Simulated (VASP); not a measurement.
# MgO (Fm-3m) in VASP: notebook

Runs on MgO. Level: PBEsol. Tasks: single point.

All numbers are computed with VASP 6.6.1; they aren't measurements. Logs are shortened: lines on timing, memory, paths and dates and some standing lists are left out, and cuts for length are marked.

## 1. The cell of the first run

The structure is cubic, space group Fm-3m (No. 225). The conventional cell has a = 4.186 Å, b = 4.186 Å, c = 4.186 Å, α = 90.00°, β = 90.00°, γ = 90.00°. Mg (site symmetry m-3m) has 6 O at 2.09 Å within 2.8 Å. Within 2.8 Å of O (site symmetry m-3m) lie 6 Mg at 2.09 Å.

## 2. Single point, PBEsol (9.17 Å³/atom)

The input, INCAR:

```
ALGO     = Normal         # electronic algorithm
EDIFF    = 1E-6           # SCF threshold, eV
ENCUT    = 600            # plane-wave cutoff, eV
GGA      = PS             # functional
GGA_COMPAT= False        
ISIF     = 2              # what is computed and relaxed
ISMEAR   = 0              # smearing method
LASPH    = True           # aspherical terms in the spheres
LCHARG   = True           # write CHGCAR
LELF     = True           # ELF
LREAL    = False          # projectors in reciprocal space
LVHAR    = True         
LWAVE    = False          # write WAVECAR
NBANDS   = 11             # bands
NELM     = 120            # most SCF steps
PREC     = Accurate       # precision mode
SIGMA    = 0.01           # smearing width, eV
```

The input, KPOINTS:

```
k-points
0
Gamma
  10 10 10
```

The input, POSCAR:

```
MgO
1.0
    0.0000000000      2.0929571118      2.0929571118
    2.0929571118      0.0000000000      2.0929571118
    2.0929571118      2.0929571118      0.0000000000
Mg O
1 1
Direct
    0.0000000000      0.0000000000      0.0000000000
    0.5000000000      0.5000000000      0.5000000000
```

Potentials or basis: VASP PAW PBE potentials, release 64 (Mg, O).

Launch:

```sh
cat potpaw_PBE.64/Mg/POTCAR potpaw_PBE.64/O/POTCAR > POTCAR
mpirun -np 1 vasp_std > vasp.out
```

OUTCAR:

```text
EDIFF = 1E-6
   ENCUT = 600
   GGA = PS
   ISIF = 2
   ISMEAR = 0
   LASPH = True
   LREAL = False
   NELM = 120
   PREC = Accurate

 ion  position               nearest neighbor table
   1  0.000  0.000  0.000-   2 2.09   2 2.09   2 2.09   2 2.09   2 2.09   2 2.09
   2  0.500  0.500  0.500-   1 2.09   1 2.09   1 2.09   1 2.09   1 2.09   1 2.09

  LATTYP: Found a face centered cubic cell.
 ALAT       =     4.1859142236

  Lattice vectors:

 A1 = (   0.0000000000,   2.0929571118,   2.0929571118)
 A2 = (   2.0929571118,   0.0000000000,   2.0929571118)
 A3 = (   2.0929571118,   2.0929571118,   0.0000000000)

Analysis of symmetry for initial positions (statically):
=====================================================================
 Subroutine PRICEL returns:
 Original cell was already a primitive cell.

 Routine SETGRP: Setting up the symmetry group for a
 face centered cubic supercell.

 Subroutine GETGRP returns: Found 48 space group operations
 (whereof 48 operations were pure point group operations)
 out of a pool of 48 trial point group operations.

The static configuration has the point symmetry O_h .

Analysis of symmetry for dynamics (positions and initial velocities):
=====================================================================
 Subroutine PRICEL returns:
 Original cell was already a primitive cell.

 Routine SETGRP: Setting up the symmetry group for a
 face centered cubic supercell.

 Subroutine GETGRP returns: Found 48 space group operations
 (whereof 48 operations were pure point group operations)
 out of a pool of 48 trial point group operations.

The dynamic configuration has the point symmetry O_h .

 Subroutine INISYM returns: Found 48 space group operations
 (whereof 48 operations are pure point group operations),
 and found     1 'primitive' translations

----------------------------------------------------------------------------------------

                                     Primitive cell

  volume of cell :      18.3363

  direct lattice vectors                    reciprocal lattice vectors
     0.000000000  2.092957112  2.092957112    -0.238896439  0.238896439  0.238896439
     2.092957112  0.000000000  2.092957112     0.238896439 -0.238896439  0.238896439
     2.092957112  2.092957112  0.000000000     0.238896439  0.238896439 -0.238896439

  length of vectors
     2.959888333  2.959888333  2.959888333     0.413780769  0.413780769  0.413780769

  position of ions in fractional coordinates (direct lattice)
     0.000000000  0.000000000  0.000000000
     0.500000000  0.500000000  0.500000000

  ion indices of the primitive-cell ions
   primitive index   ion index
                 1           1
                 2           2

----------------------------------------------------------------------------------------

 KPOINTS: k-points

Automatic generation of k-mesh.
 Grid dimensions read from file:
 generate k-points for:   10   10   10

 Generating k-lattice:

  Cartesian coordinates                     Fractional coordinates (reciprocal lattice)
    -0.023889644  0.023889644  0.023889644     0.100000000  0.000000000  0.000000000
     0.023889644 -0.023889644  0.023889644     0.000000000  0.100000000  0.000000000
     0.023889644  0.023889644 -0.023889644     0.000000000  0.000000000  0.100000000

  Length of vectors
     0.041378077  0.041378077  0.041378077

  Shift w.r.t. Gamma in fractional coordinates (k-lattice)
     0.000000000  0.000000000  0.000000000

 Subroutine IBZKPT returns following result:
 ===========================================

 Found     47 irreducible k-points:

 Following reciprocal coordinates:
            Coordinates               Weight
  0.000000  0.000000  0.000000      1.000000
  0.100000  0.000000  0.000000      8.000000
  0.200000  0.000000  0.000000      8.000000
  0.300000  0.000000  0.000000      8.000000
  0.400000  0.000000  0.000000      8.000000
  0.500000  0.000000  0.000000      4.000000
[... 16 lines left out ...]
  0.300000  0.300000  0.000000      6.000000
  0.400000  0.300000  0.000000     24.000000
 [... further k-points ...]
   k-points           NKPTS =     47   k-points in BZ     NKDIM =     47   number of bands    NBANDS=     11
   number of dos      NEDOS =    301   number of ions     NIONS =      2
   total plane-waves  NPLWV =  13824
   dimension x,y,z NGX =    24 NGY =   24 NGZ =   24
   dimension x,y,z NGXF=    48 NGYF=   48 NGZF=   48
   ions per type =               1   1
   NGX,Y,Z   is equivalent  to a cutoff of  13.48, 13.48, 13.48 a.u.
   NGXF,Y,Z  is equivalent  to a cutoff of  26.96, 26.96, 26.96 a.u.
 SYSTEM =  unknown system
   PREC   = accura    normal or accurate (medium, high low for compatibility)
   ISTART =      0    job   : 0-new  1-cont  2-samecut
   ICHARG =      2    charge: 1-file 2-atom 10-const
   ISPIN  =      1    spin polarized calculation?
   LNONCOLLINEAR =      F non collinear calculations
   LSORBIT =      F    spin-orbit coupling
   LASPH  =      T    aspherical Exc in radial PAW
   ENCUT  =  600.0 eV  44.10 Ry    6.64 a.u.   5.91  5.91  5.91*2*pi/ulx,y,z
   NELM   =    120;   NELMIN=  2; NELMDL= -5     # of ELM steps
   EDIFF  = 0.1E-05   stopping-criterion for ELM
   LREAL  =      F    real-space projection
   EDIFFG = 0.1E-04   stopping-criterion for IOM
   NSW    =      0    number of steps for IOM
   IBRION =     -1    ionic relax: 0-MD 1-quasi-New 2-CG
   NFREE  =      0    steps in history (QN), initial steepest desc. (CG)
   ISIF   =      2    stress and relaxation
   ISYM   =      2    0-nonsym 1-usesym 2-fastsym
   POTIM  = 0.5000    time-step for ionic-motion
   TEBEG  =    0.0;   TEEND  =   0.0 temperature during run
   PSTRESS=    0.0 pullay stress
   NELECT =       8.0000    total number of electrons
   NUPDOWN=      -1.0000    fix difference up-down
   EMIN   =  10.00;   EMAX   =-10.00  energy-range for DOS
   EFERMI =   0.00;   METHOD = LEGACY
   ISMEAR =     0;   SIGMA  =   0.01  broadening in eV -4-tet -1-fermi 0-gaus
   EFERMI_NEDOS =   21; number of points for ismear=-14 and -15
   IALGO  =     38    algorithm
   IMIX   =      4    mixing-type and parameters
     AMIX     =   0.40;   BMIX     =  1.00
     AMIX_MAG =   1.60;   BMIX_MAG =  1.00
  volume/ion in A,a.u.               =       9.17        61.87
  Fermi-wavevector in a.u.,A,eV,Ry     =   1.241656  2.346389 20.976221  1.541709
  Thomas-Fermi vector in A             =   2.376044
   LORBIT       =      0    0 simple, 1 ext, 2 COOP (PROOUT), +10 PAW based schemes
   GGA     = PS    functional components
   LHFCALC =     F    Hartree Fock is set to
   AEXX    =    0.0000 exact exchange contribution
   IVDW    =     0    specifies the selected vdW correction
   LEPSILON=     F    determine dielectric tensor
   LRPA    =     F    only Hartree local field effects (RPA)
 non-spin polarized calculation
 Gauss-broadening in eV      SIGMA  =   0.01
  energy-cutoff  :      600.00
  volume of cell :       18.34
 maximum number of plane-waves:       622
   NGX = 11   NGY = 11   NGZ = 11

 number of electron       8.0000003 magnetization

 Free energy of the ion-electron system (eV)
  ---------------------------------------------------
  ext. energy  EPLUGINS =         0.00000000
  ---------------------------------------------------
  free energy    TOTEN  =       -12.51238069 eV

  energy without entropy =      -12.51238069  energy(sigma->0) =      -12.51238069

 E-fermi :   3.3452     XC(G=0): -11.4007

 val. band max:        3.2070669486   @ k =   0.0000   0.0000   0.0000
 cond. band min:       8.0252995316   @ k =   0.0000   0.0000   0.0000
 fundamental gap:      4.8182325830
 Fermi energy:         3.3451963185

 k-point     1 :       0.0000    0.0000    0.0000
  band No.  band energies     occupation
      1     -14.0960      2.00000
      2       3.2071      2.00000
      3       3.2071      2.00000
      4       3.2071      2.00000
      5       8.0253      0.00000
      6      18.9447      0.00000
      7      18.9447      0.00000
      8      18.9447      0.00000
      9      22.8363      0.00000
     10      24.7424      0.00000
     11      24.7424      0.00000

 k-point     2 :       0.1000    0.0000    0.0000
  band No.  band energies     occupation
      1     -13.9848      2.00000
      2       2.5402      2.00000
      3       3.1361      2.00000
      4       3.1361      2.00000
      5       8.6571      0.00000
      6      17.6777      0.00000
      7      19.1934      0.00000
      8      19.1934      0.00000
      9      24.0442      0.00000
     10      24.0442      0.00000
     11      24.5510      0.00000

 k-point     3 :       0.2000    0.0000    0.0000
  band No.  band energies     occupation
      1     -13.6784      2.00000
      2       1.1835      2.00000
      3       2.9566      2.00000
      4       2.9566      2.00000
      5       9.8472      0.00000
      6      16.1766      0.00000
      7      19.7083      0.00000
      8      19.7083      0.00000
      9      23.3556      0.00000
     10      23.3556      0.00000
     11      25.6274      0.00000

 k-point     4 :       0.3000    0.0000    0.0000
  band No.  band energies     occupation
      1     -13.2628      2.00000
      2      -0.1815      2.00000
      3       2.7456      2.00000
      4       2.7456      2.00000
      5      10.7407      0.00000
      6      15.5533      0.00000
      7      19.8728      0.00000
      8      19.8728      0.00000
      9      23.7833      0.00000
     10      23.7833      0.00000
     11      25.0372      0.00000
[... 239 lines left out ...]
 k-point    22 :      -0.2000    0.2000    0.0000
  band No.  band energies     occupation
      1     -13.1395      2.00000
      2       0.0228      2.00000
      3       1.8165      2.00000
      4       2.7407      2.00000
      5      11.7374      0.00000
      6      15.0462      0.00000
      7      18.4134      0.00000
      8      21.1043      0.00000
      9      21.6575      0.00000
     10      24.6379      0.00000
     11      28.2337      0.00000

 k-point    23 :       0.3000    0.3000    0.0000
  band No.  band energies     occupation
      1     -13.0497      2.00000
      2      -0.0392      2.00000
      3       2.2371      2.00000
      4       2.2371      2.00000
      5      12.1721      0.00000
      6      13.4812      0.00000
      7      17.7215      0.00000
      8      21.2310      0.00000
      9      21.2310      0.00000
     10      27.4412      0.00000
     11      30.8819      0.00000

 k-point    24 :       0.4000    0.3000    0.0000
  band No.  band energies     occupation
      1     -12.7866      2.00000
      2      -0.4818      2.00000
      3       1.8565      2.00000
      4       2.0849      2.00000
      5      12.8345      0.00000
      6      13.2960      0.00000
      7      16.8861      0.00000
      8      21.4971      0.00000
      9      21.7049      0.00000
     10      28.1998      0.00000
     11      30.4756      0.00000

 [... further k-points ...]

------------------------ aborting loop because EDIFF is reached ----------------------------------------

  FORCE on cell =-STRESS in cart. coord.  units (eV):
  Direction    XX          YY          ZZ          XY          YZ          ZX
  --------------------------------------------------------------------------------------
  -------------------------------------------------------------------------------------
  Total        0.2982935      0.2982935      0.2982935      0.0000000      0.0000000      0.0000000
  in kB       26.0641414     26.0641414     26.0641414      0.0000000      0.0000000      0.0000000
  external PRESSURE =      26.0641414 kB  Pullay stress =       0.0000000 kB

 VOLUME and BASIS-vectors are now :
 -----------------------------------------------------------------------------
  energy-cutoff  :      600.00
  volume of cell :       18.34
      direct lattice vectors                 reciprocal lattice vectors
     0.000000000  2.092957112  2.092957112    -0.238896439  0.238896439  0.238896439
     2.092957112  0.000000000  2.092957112     0.238896439 -0.238896439  0.238896439
     2.092957112  2.092957112  0.000000000     0.238896439  0.238896439 -0.238896439

 POSITION                                       TOTAL-FORCE (eV/Angst)
 -----------------------------------------------------------------------------------
      0.00000      0.00000      0.00000         0.000000     -0.000000      0.000000
      2.09296      2.09296      2.09296        -0.000000      0.000000     -0.000000
 -----------------------------------------------------------------------------------
    total drift:                               -0.000000     -0.000000      0.000000

  FREE ENERGIE OF THE ION-ELECTRON SYSTEM (eV)
  ---------------------------------------------------
  free  energy   TOTEN  =       -12.5123806857 eV

  energy  without entropy=      -12.5123806857  energy(sigma->0) =      -12.51238069
```

Wall time 9.8 s (1 thread of Intel Xeon 8481C, shared host); peak memory 0.14 GiB.

What came out:

- Free energy: -12.5124 eV
- Pressure: 2.6 GPa
- Band gap on the k mesh: 4.82 eV

Caveat: the PAW data sets were made with another functional, which shifts forces and pressure a little.

## 3. Single point, PBEsol

This run uses another cell than the first one, of 9.12 Å³/atom.

The input, INCAR:

```
SYSTEM = MgO
PREC     = Accurate       ! precision mode
ENCUT    = 600            ! plane-wave cutoff, eV
EDIFF    = 1E-6           ! SCF threshold, eV
ISMEAR   = 0              ! smearing method
SIGMA    = 0.1            ! smearing width, eV
LREAL    = .FALSE.        ! projectors in reciprocal space
LASPH    = .TRUE.         ! aspherical terms in the spheres
NELM     = 120            ! most SCF steps
ALGO     = Normal         ! electronic algorithm
ISIF     = 2              ! what is computed and relaxed
LWAVE    = .FALSE.        ! write WAVECAR
LCHARG   = .FALSE.        ! write CHGCAR
GGA      = PS             ! functional
NBANDS   = 11             ! bands
GGA_COMPAT= .FALSE.
```

The input, KPOINTS:

```
regular mesh
0
G
  8 8 8
  0 0 0
```

The input, POSCAR:

```
MgO
1.0
    0.0000000000      2.0893578868      2.0893578868
    2.0893578868      0.0000000000      2.0893578868
    2.0893578868      2.0893578868      0.0000000000
Mg O
1 1
Direct
    0.0000000000      0.0000000000      0.0000000000
    0.5000000000      0.5000000000      0.5000000000
```

Potentials or basis: VASP PAW PBE potentials, release 64 (Mg, O).

Launch:

```sh
cat potpaw_PBE.64/Mg/POTCAR potpaw_PBE.64/O/POTCAR > POTCAR
mpirun -np 1 vasp_std > vasp.out
```

OUTCAR:

```text
SYSTEM = MgO
   PREC = Accurate
   ENCUT = 600
   EDIFF = 1E-6
   ISMEAR = 0
   LREAL = .FALSE.
   LASPH = .TRUE.
   NELM = 120
   ISIF = 2
   GGA = PS

 ion  position               nearest neighbor table
   1  0.000  0.000  0.000-   2 2.09   2 2.09   2 2.09   2 2.09   2 2.09   2 2.09
   2  0.500  0.500  0.500-   1 2.09   1 2.09   1 2.09   1 2.09   1 2.09   1 2.09

  LATTYP: Found a face centered cubic cell.
 ALAT       =     4.1787157736

  Lattice vectors:

 A1 = (   0.0000000000,   2.0893578868,   2.0893578868)
 A2 = (   2.0893578868,   0.0000000000,   2.0893578868)
[... 522 lines left out ...]

  FORCE on cell =-STRESS in cart. coord.  units (eV):
  Direction    XX          YY          ZZ          XY          YZ          ZX
  --------------------------------------------------------------------------------------
  -------------------------------------------------------------------------------------
  Total        0.3993972      0.3993972      0.3993972      0.0000000      0.0000000      0.0000000
  in kB       35.0789916     35.0789916     35.0789916      0.0000000      0.0000000      0.0000000
  external PRESSURE =      35.0789916 kB  Pullay stress =       0.0000000 kB

 VOLUME and BASIS-vectors are now :
 -----------------------------------------------------------------------------
  energy-cutoff  :      600.00
  volume of cell :       18.24
      direct lattice vectors                 reciprocal lattice vectors
     0.000000000  2.089357887  2.089357887    -0.239307973  0.239307973  0.239307973
     2.089357887  0.000000000  2.089357887     0.239307973 -0.239307973  0.239307973
     2.089357887  2.089357887  0.000000000     0.239307973  0.239307973 -0.239307973

 POSITION                                       TOTAL-FORCE (eV/Angst)
 -----------------------------------------------------------------------------------
      0.00000      0.00000      0.00000         0.000000      0.000000      0.000000
      2.08936      2.08936      2.08936        -0.000000     -0.000000      0.000000
 -----------------------------------------------------------------------------------
    total drift:                               -0.000000     -0.000000      0.000000

  FREE ENERGIE OF THE ION-ELECTRON SYSTEM (eV)
  ---------------------------------------------------
  free  energy   TOTEN  =       -12.5103237061 eV

  energy  without entropy=      -12.5103237061  energy(sigma->0) =      -12.51032371
```

stdout:

```text
POSCAR found type information on POSCAR MgO
 POSCAR found :  2 types and       2 ions
 scaLAPACK will be used
 -----------------------------------------------------------------------------
|                                                                             |
|                                                                             |
|     You enforced a specific xc type in the INCAR file but a different       |
|     I HOPE YOU KNOW WHAT YOU ARE DOING!                                     |
|                                                                             |
 -----------------------------------------------------------------------------

 LDA part: xc-table for (Slater+PW92), standard interpolation
 POSCAR, INCAR and KPOINTS ok, starting setup
 FFT: planning ... GRIDC
 FFT: planning ... GRID_SOFT
 FFT: planning ... GRID
 WAVECAR not read
 entering main loop
```

It took 6.3 s on 1 thread of Intel Xeon 8481C, shared host; peak memory 0.14 GiB.

Results:

```yaml
Free_energy: -12.5103 eV
Pressure: 3.5 GPa
Band_gap_on_the_k_mesh: 4.87 eV
```

Caveat: the cell stands under pressure; the PAW data sets were made with another functional, which shifts forces and pressure a little.
